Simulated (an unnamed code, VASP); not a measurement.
# LiGa in VASP and in the unnamed code

```
CELL_PARAMETERS angstrom
0.00000 3.08450 3.08450
3.08450 0.00000 3.08450
3.08450 3.08450 0.00000
ATOMIC_POSITIONS crystal
Li 0.50162 0.49838 0.49838
Li 0.75000 0.75000 0.75000
Ga 0.00000 0.00000 0.00000
Ga 0.25000 0.25000 0.25000
```

Alike in both runs: task single point; functional LDA; k mesh 7 × 7 × 7; occupations gaussian, width 0.1 eV; no spin polarisation.

```csv
,VASP,unnamed code
version,VASP 6.6.1,unnamed code
potentials or method,"VASP PAW LDA potentials, release 64 (Li_sv, Ga_d), cutoff 520 eV","plane waves, PAW"
valence electrons in the cell,32,32
```

|  | VASP | unnamed code | unnamed code less VASP |
| --- | --- | --- | --- |
| rms of the force components (eV/Å) | 0.007 | 0.007 | +0.0001 |

LDA's correlation is that of Perdew and Zunger in VASP and of Perdew and Wang (1992) in the unnamed code. Atom by atom the forces differ by 0.000 eV/Å (rms over components).

Noted on VASP's run: the cutoff is under 1.25 times that of the potentials, so the pressure is a little rough.
